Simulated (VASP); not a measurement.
Wanted: the native input for a VASP 6.6.1 run.

```yaml
Task: relaxation of cell and atoms
Functional: PBE
Potentials_or_basis: VASP PAW PBE potentials, release 64 (Ta_pv, N)
Cutoff: 600 eV
k_mesh: 15 × 15 × 15
Occupations: fermi-dirac, width 0.5 eV
Spin: no spin polarisation
Dipole_correction: no
Further_INCAR_settings: ALGO = Normal; EDIFF = 1e-07; IBRION = 2; EDIFFG = -0.005; NSW = 80; ISIF = 3
```

The structure of TaN lies in POSCAR:

```
TaN
1.0
    0.0000000000      2.2113230000      2.2113230000
    2.2113230000      0.0000000000      2.2113230000
    2.2113230000      2.2113230000      0.0000000000
Ta N
1 1
Direct
    0.5000000000      0.5000000000      0.5000000000
    0.0000000000      0.0000000000      0.0000000000
```

The input as run:

INCAR

```
PREC = Accurate ; ENCUT = 600
EDIFF = 1E-7 ; ISMEAR = -1
SIGMA = 0.5 ; LREAL = F
LASPH = T ; NELM = 120
ALGO = Normal ; ISIF = 3
LWAVE = F ; LCHARG = F
GGA = PE ; IBRION = 2
NSW = 80 ; EDIFFG = -0.005
GGA_COMPAT = F ; NELMIN = 4
```

KPOINTS

```
regular mesh
0
Gamma
  15 15 15
```

Potentials or basis: VASP PAW PBE potentials, release 64 (Ta_pv, N).

Launch:

```bash
$ cat potpaw_PBE.64/Ta_pv/POTCAR potpaw_PBE.64/N/POTCAR > POTCAR
$ mpirun -np 1 vasp_std > vasp.out
```

Results of the run:

| Property | Result |
| --- | --- |
| Relaxed volume | 10.93 Å³/atom |
| Relaxed cell | a = 3.138 Å, b = 3.138 Å, c = 3.138 Å, α = 60.00°, β = 60.00°, γ = 60.00° |
| Space group after relaxing (to 0.1 Å) | Fm-3m (No. 225) |
| Energy gained by relaxing | 1.2 meV/atom |
| Ionic steps | 3 |
| Pressure after relaxing | 0.0 GPa |
| Band gap on the k mesh | zero (bands 8 and 9 overlap by 3.76 eV) |

Caveat: the highest band is partly filled, so the run has too few bands; so wide a smearing shifts energies and pressures; spin-orbit coupling is left out, which moves the levels of the heavy elements.

It took 2.1 min on 1 thread of Intel(R) Xeon(R) Processor (Emerald Rapids) (shared host), peak memory 0.19 GiB.
